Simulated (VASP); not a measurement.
# BeCdO2 (Amm2) in VASP: relaxation of cell and atoms with PBE

Aim: the relaxation of cell and atoms of BeCdO2 with PBE.

Everything below comes from runs of VASP 6.6.1. Logs are shortened: lines on timing, memory, paths and dates and some standing lists are left out, and cuts for length are marked.

## Step 1: The cell of the first run

The structure is orthorhombic, space group Amm2 (No. 38). Conventional cell: a = 3.354 Å, b = 3.688 Å, c = 9.272 Å, α = 90.00°, β = 90.00°, γ = 90.00°. Within 2.8 Å of Be (site symmetry mm2) lie 2 Cd at 2.09 Å and 7 O at 2.60 to 2.72 Å. Cd (site symmetry mm2) has 2 Be at 2.09 Å and 7 O at 2.58 to 2.70 Å within 2.8 Å. O (site symmetry mm2) has 4 Cd at 2.58 Å and 3 Be at 2.66 to 2.72 Å and 8 O at 3.13 to 3.35 Å within 3.4 Å. Within 3.4 Å of O (site symmetry mm2) lie 4 Be at 2.60 Å and 3 Cd at 2.66 to 2.70 Å and 8 O at 3.13 to 3.35 Å.

The cell was generated, and may not be a known phase.

## Step 2: Relaxation of cell and atoms, PBE

Contents of INCAR:

```
SYSTEM = BeCdO2
ALGO = Normal ; EDIFF = 1E-7
EDIFFG = -0.08 ; ENCUT = 600
GGA = PE ; GGA_COMPAT = .False.
IBRION = 2 ; ISIF = 3
ISMEAR = 0 ; LASPH = .True.
LCHARG = .False. ; LREAL = .False.
LWAVE = .False. ; NELM = 120
NELMIN = 4 ; NSW = 36
PREC = Accurate ; SIGMA = 0.15
```

Contents of KPOINTS:

```
k-points
0
Gamma
  4 4 4
  0 0 0
```

Contents of POSCAR:

```
BeCdO2
1.0
    3.3542493500      0.0000000000      0.0000000000
    0.0000000000      1.8437842700      4.6357828000
    0.0000000000     -1.8437842700      4.6357828000
Be Cd O
1 1 2
Direct
    0.0000000000      0.9339680100      0.9339680100
    0.5000000000      0.0690531400      0.0690531400
    0.0000000000      0.6410281700      0.6410281700
    0.5000000000      0.3559506800      0.3559506800
```

Potentials or basis: VASP PAW PBE potentials, release 64 (Be, Cd, O).

The run is started by

```sh
cat potpaw_PBE.64/Be/POTCAR potpaw_PBE.64/Cd/POTCAR potpaw_PBE.64/O/POTCAR > POTCAR
mpirun -np 1 vasp_std > vasp.out
```

OUTCAR:

```text
SYSTEM = BeCdO2
   EDIFF = 1E-7
   EDIFFG = -0.08
   ENCUT = 600
   GGA = PE
   IBRION = 2
   ISIF = 3
   ISMEAR = 0
   LASPH = .True.
   LREAL = .False.
   NELM = 120
   NELMIN = 4
   NSW = 36
   PREC = Accurate

 ion  position               nearest neighbor table
   1  0.000  0.934  0.934-   2 2.09   2 2.09
   2  0.500  0.069  0.069-   1 2.09   1 2.09   3 2.58   3 2.58   3 2.58   3 2.58   4 2.66   4 2.70
                             4 2.70
   3  0.000  0.641  0.641-   2 2.58   2 2.58   2 2.58   2 2.58
   4  0.500  0.356  0.356-   2 2.66   2 2.70   2 2.70

  LATTYP: Found a base centered orthorhombic cell.
 ALAT       =     3.6875685400
 B/A-ratio  =     2.5142761414
 C/A-ratio  =     0.9096100353

  Lattice vectors:

 A1 = (   0.0000000000,   1.8437842700,  -4.6357828000)
 A2 = (   0.0000000000,   1.8437842700,   4.6357828000)
 A3 = (   3.3542493500,   0.0000000000,   0.0000000000)

Analysis of symmetry for initial positions (statically):
=====================================================================
 Subroutine PRICEL returns:
 Original cell was already a primitive cell.

 Routine SETGRP: Setting up the symmetry group for a
 base centered orthorhombic supercell.

 Subroutine GETGRP returns: Found  4 space group operations
 (whereof  4 operations were pure point group operations)
 out of a pool of  8 trial point group operations.

The static configuration has the point symmetry C_2v.

Analysis of symmetry for dynamics (positions and initial velocities):
=====================================================================
 Subroutine PRICEL returns:
 Original cell was already a primitive cell.

 Routine SETGRP: Setting up the symmetry group for a
 base centered orthorhombic supercell.

 Subroutine GETGRP returns: Found  4 space group operations
 (whereof  4 operations were pure point group operations)
 out of a pool of  8 trial point group operations.

The dynamic configuration has the point symmetry C_2v.

 Subroutine INISYM returns: Found  4 space group operations
 (whereof  4 operations are pure point group operations),
 and found     1 'primitive' translations

----------------------------------------------------------------------------------------

                                     Primitive cell

  volume of cell :      57.3401

  direct lattice vectors                    reciprocal lattice vectors
     3.354249350  0.000000000  0.000000000     0.298129297  0.000000000  0.000000000
     0.000000000  1.843784270  4.635782800     0.000000000  0.271181400  0.107856649
     0.000000000 -1.843784270  4.635782800     0.000000000 -0.271181400  0.107856649

  length of vectors
     3.354249350  4.988990139  4.988990139     0.298129297  0.291843123  0.291843123

  position of ions in fractional coordinates (direct lattice)
     0.000000000  0.933968010  0.933968010
     0.500000000  0.069053140  0.069053140
     0.000000000  0.641028170  0.641028170
     0.500000000  0.355950680  0.355950680

  ion indices of the primitive-cell ions
   primitive index   ion index
                 1           1
                 2           2
                 3           3
                 4           4

----------------------------------------------------------------------------------------

 KPOINTS: k-points

Automatic generation of k-mesh.
 Grid dimensions read from file:
 generate k-points for:    4    4    4

 Generating k-lattice:

  Cartesian coordinates                     Fractional coordinates (reciprocal lattice)
     0.074532324  0.000000000  0.000000000     0.250000000  0.000000000  0.000000000
     0.000000000  0.067795350  0.026964162     0.000000000  0.250000000  0.000000000
     0.000000000 -0.067795350  0.026964162     0.000000000  0.000000000  0.250000000

  Length of vectors
     0.074532324  0.072960781  0.072960781

  Shift w.r.t. Gamma in fractional coordinates (k-lattice)
     0.000000000  0.000000000  0.000000000

 Subroutine IBZKPT returns following result:
 ===========================================

 Found     21 irreducible k-points:

 Following reciprocal coordinates:
            Coordinates               Weight
  0.000000  0.000000  0.000000      1.000000
  0.250000  0.000000  0.000000      2.000000
  0.500000  0.000000  0.000000      1.000000
  0.000000  0.250000  0.000000      4.000000
  0.250000  0.250000  0.000000      8.000000
  0.500000  0.250000  0.000000      4.000000
[... 13 lines left out ...]
  0.250000  0.500000  0.500000      2.000000
  0.500000  0.500000  0.500000      1.000000
   k-points           NKPTS =     21   k-points in BZ     NKDIM =     21   number of bands    NBANDS=     17
   number of dos      NEDOS =    301   number of ions     NIONS =      4
   total plane-waves  NPLWV =  44800
   dimension x,y,z NGX =    28 NGY =   40 NGZ =   40
   dimension x,y,z NGXF=    56 NGYF=   80 NGZF=   80
   ions per type =               1   1   2
   NGX,Y,Z   is equivalent  to a cutoff of  13.88, 13.33, 13.33 a.u.
   NGXF,Y,Z  is equivalent  to a cutoff of  27.76, 26.66, 26.66 a.u.
 SYSTEM =  BeCdO2
   PREC   = accura    normal or accurate (medium, high low for compatibility)
   ISTART =      0    job   : 0-new  1-cont  2-samecut
   ICHARG =      2    charge: 1-file 2-atom 10-const
   ISPIN  =      1    spin polarized calculation?
   LNONCOLLINEAR =      F non collinear calculations
   LSORBIT =      F    spin-orbit coupling
   LASPH  =      T    aspherical Exc in radial PAW
   ENCUT  =  600.0 eV  44.10 Ry    6.64 a.u.   6.70  9.96  9.96*2*pi/ulx,y,z
   NELM   =    120;   NELMIN=  4; NELMDL= -5     # of ELM steps
   EDIFF  = 0.1E-06   stopping-criterion for ELM
   LREAL  =      F    real-space projection
   EDIFFG = -.8E-01   stopping-criterion for IOM
   NSW    =     36    number of steps for IOM
   IBRION =      2    ionic relax: 0-MD 1-quasi-New 2-CG
   NFREE  =      1    steps in history (QN), initial steepest desc. (CG)
   ISIF   =      3    stress and relaxation
   ISYM   =      2    0-nonsym 1-usesym 2-fastsym
   POTIM  = 0.5000    time-step for ionic-motion
   TEBEG  =    0.0;   TEEND  =   0.0 temperature during run
   PSTRESS=    0.0 pullay stress
   NELECT =      26.0000    total number of electrons
   NUPDOWN=      -1.0000    fix difference up-down
   EMIN   =  10.00;   EMAX   =-10.00  energy-range for DOS
   EFERMI =   0.00;   METHOD = LEGACY
   ISMEAR =     0;   SIGMA  =   0.15  broadening in eV -4-tet -1-fermi 0-gaus
   EFERMI_NEDOS =   21; number of points for ismear=-14 and -15
   IALGO  =     38    algorithm
   IMIX   =      4    mixing-type and parameters
     AMIX     =   0.40;   BMIX     =  1.00
     AMIX_MAG =   1.60;   BMIX_MAG =  1.00
  volume/ion in A,a.u.               =      14.34        96.74
  Fermi-wavevector in a.u.,A,eV,Ry     =   1.257708  2.376723 21.522091  1.581829
  Thomas-Fermi vector in A             =   2.391354
   LORBIT       =      0    0 simple, 1 ext, 2 COOP (PROOUT), +10 PAW based schemes
   GGA     = PE    functional components
   LHFCALC =     F    Hartree Fock is set to
   AEXX    =    0.0000 exact exchange contribution
   IVDW    =     0    specifies the selected vdW correction
   LEPSILON=     F    determine dielectric tensor
   LRPA    =     F    only Hartree local field effects (RPA)
 conjugate gradient relaxation of ions
 non-spin polarized calculation
 Gauss-broadening in eV      SIGMA  =   0.15
  energy-cutoff  :      600.00
  volume of cell :       57.34
 maximum number of plane-waves:      1931
 NGX is ok and might be reduce to    28
   NGX = 13   NGY = 19   NGZ = 19

--------------------------------------- Ionic step        1  -------------------------------------------

 number of electron      26.0000001 magnetization

 Free energy of the ion-electron system (eV)
  ---------------------------------------------------
  ext. energy  EPLUGINS =         0.00000000
  ---------------------------------------------------
  free energy    TOTEN  =       -12.65808968 eV

  energy without entropy =      -12.65116248  energy(sigma->0) =      -12.65462608

 E-fermi :   0.5372     XC(G=0):  -9.8716

 val. band max:        0.4305164908   @ k =   0.0000   0.0000   0.0000
 cond. band min:       0.7621482490   @ k =   0.0000   0.2500   0.2500
 fundamental gap:      0.3316317582
 Fermi energy:         0.5371869473

 k-point     1 :       0.0000    0.0000    0.0000
  band No.  band energies     occupation
      1     -15.7511      2.00000
      2     -14.9844      2.00000
      3      -8.4860      2.00000
      4      -8.1657      2.00000
      5      -7.5374      2.00000
      6      -7.4735      2.00000
[... 9 lines left out ...]
     16       6.6521      0.00000
     17       6.6658      0.00000
[... 505 lines left out ...]
  FREE ENERGIE OF THE ION-ELECTRON SYSTEM (eV)
  ---------------------------------------------------
  free  energy   TOTEN  =       -16.7765971145 eV

  energy  without entropy=      -16.7713061356  energy(sigma->0) =      -16.77395163

 E-fermi :   2.6329     XC(G=0): -11.1367

 val. band max:        2.2073287747   @ k =   0.2500   0.5000   0.5000
 cond. band min:       3.0313006035   @ k =   0.0000   0.0000   0.0000
 fundamental gap:      0.8239718288
 Fermi energy:         2.6329269023

 k-point     1 :       0.0000    0.0000    0.0000
  band No.  band energies     occupation
      1     -15.8340      2.00000
      2     -13.8005      2.00000
      3      -5.0781      2.00000
      4      -4.7273      2.00000
      5      -4.2652      2.00000
      6      -4.0691      2.00000
[... 9 lines left out ...]
     16      11.9850      0.00000
     17      13.7664      0.00000
[... 383 lines left out ...]
      1     -15.3052      2.00000
      2     -13.6858      2.00000
      3      -5.4379      2.00000
      4      -4.6757      2.00000
      5      -4.6056      2.00000
      6      -4.1604      2.00000
[... 9 lines left out ...]
     16      10.6593      0.00000
     17      11.0438      0.00000

[... ionic steps 4 to 22 ...]

--------------------------------------- Ionic step       23  -------------------------------------------

 number of electron      25.9999996 magnetization

------------------------ aborting loop because EDIFF is reached ----------------------------------------

  FORCE on cell =-STRESS in cart. coord.  units (eV):
  Direction    XX          YY          ZZ          XY          YZ          ZX
  --------------------------------------------------------------------------------------
  -------------------------------------------------------------------------------------
  Total        0.0802295     -0.1658999     -0.0672385      0.0000000      0.0000000      0.0000000
  in kB        3.0566923     -6.3206790     -2.5617443      0.0000000      0.0000000      0.0000000
  external PRESSURE =      -1.9419103 kB  Pullay stress =       0.0000000 kB
[... 61 lines left out ...]
  energy  without entropy=      -19.4876242680  energy(sigma->0) =      -19.48762470

--------------------------------------- Ionic step       25  -------------------------------------------

 number of electron      25.9999997 magnetization

 Free energy of the ion-electron system (eV)
  ---------------------------------------------------
  ext. energy  EPLUGINS =         0.00000000
  ---------------------------------------------------
  free energy    TOTEN  =       -19.48862169 eV

  energy without entropy =      -19.48862091  energy(sigma->0) =      -19.48862130

 E-fermi :   3.0244     XC(G=0): -11.3280

 val. band max:        2.5785439820   @ k =   0.2500   0.5000   0.5000
 cond. band min:       3.4525405496   @ k =   0.0000   0.0000   0.0000
 fundamental gap:      0.8739965676
 Fermi energy:         3.0243711441

 k-point     1 :       0.0000    0.0000    0.0000
  band No.  band energies     occupation
      1     -15.3438      2.00000
      2     -14.0595      2.00000
      3      -5.3575      2.00000
      4      -5.2310      2.00000
      5      -4.1113      2.00000
      6      -3.9981      2.00000
[... 9 lines left out ...]
     16      11.7866      0.00000
     17      15.4620      0.00000
[... 429 lines left out ...]
  FREE ENERGIE OF THE ION-ELECTRON SYSTEM (eV)
  ---------------------------------------------------
  free  energy   TOTEN  =       -19.4886216935 eV

  energy  without entropy=      -19.4886209114  energy(sigma->0) =      -19.48862130

 reached required accuracy - stopping structural energy minimisation
```

Run time: 8.2 min. Hardware: 1 thread of Intel Xeon (Emerald Rapids), shared host; peak memory 0.24 GiB.

What came out:

```
Free energy                           : -19.4886 eV
Relaxed volume                        : 10.51 Å³/atom
Relaxed cell                          : a = 2.904 Å, b = 5.294 Å, c = 5.294 Å, α = 31.10°, β = 90.00°, γ = 90.00°
Space group after relaxing (to 0.1 Å) : Amm2 (No. 38)
Energy gained by relaxing             : 1707.6 meV/atom
Ionic steps                           : 25
Pressure after relaxing               : -0.1 GPa
Largest force after relaxing          : 0.075 eV/Å
Band gap on the k mesh                : 0.87 eV (least direct gap 1.14 eV)
```

Forces on the atoms (eV/Å):
```
Be   0.000  0.000  0.005
Cd   0.000  0.000 -0.075
O    0.000  0.000  0.028
O    0.000  0.000  0.042
```

The path:
```
step  energy change (eV)  largest force (eV/Å)  pressure (GPa)  volume (Å³)
   1              0.0000                4.9446          -12.95        57.34
   2             -3.6286                2.7049          -12.81        47.64
   3             -4.1185                2.0493           -3.85        43.57
   4             -4.1156                1.9571           -1.78        42.95
   5             -4.6721                2.1191            4.58        41.05
   6             -4.8926                3.3137           19.99        38.35
   7             -5.1033                3.5429           18.10        38.80
   8             -5.2863                2.1945           17.91        39.91
   9             -5.3080                3.0938           17.09        39.54
  10             -5.5992                2.7493            9.90        40.94
  11             -6.0380                1.5302           -5.21        45.33
  12             -6.0571                1.2319           -7.52        46.35
  13             -6.1929                0.7805           -5.40        45.58
  14             -6.3441                1.9281            0.01        44.01
  15             -6.4536                1.2383           -0.14        43.56
  16             -6.6338                0.6362            1.01        42.15
  17             -6.6440                0.8604            1.89        41.68
  18             -6.7078                0.8737            1.56        41.58
  19             -6.7737                0.9122            0.96        41.33
  20             -6.7756                0.9252            0.85        41.26
  21             -6.8078                0.5446            1.04        41.44
  22             -6.8180                0.5403            1.38        41.61
  23             -6.8293                0.1286           -0.19        42.05
  24             -6.8295                0.1070           -0.42        42.12
  25             -6.8305                0.0748           -0.11        42.04
```

Final structure:
```
CELL_PARAMETERS angstrom
2.90356 0.00000 0.00000
0.00000 1.41949 5.10054
0.00000 -1.41949 5.10054
ATOMIC_POSITIONS crystal
Be 0.00000 0.83585 0.83585
Cd 0.50000 0.08625 0.08625
O 0.00000 0.68619 0.68619
O 0.50000 0.39170 0.39170
```

Caveat: the k points lie up to 0.57 Å⁻¹ apart in the final cell; the volume moved by over 15 % at a fixed basis, so the end points are rough; the relaxation stopped at a loose force limit of 0.08 eV/Å, so its end isn't a converged minimum. A k mesh can miss the band edges.
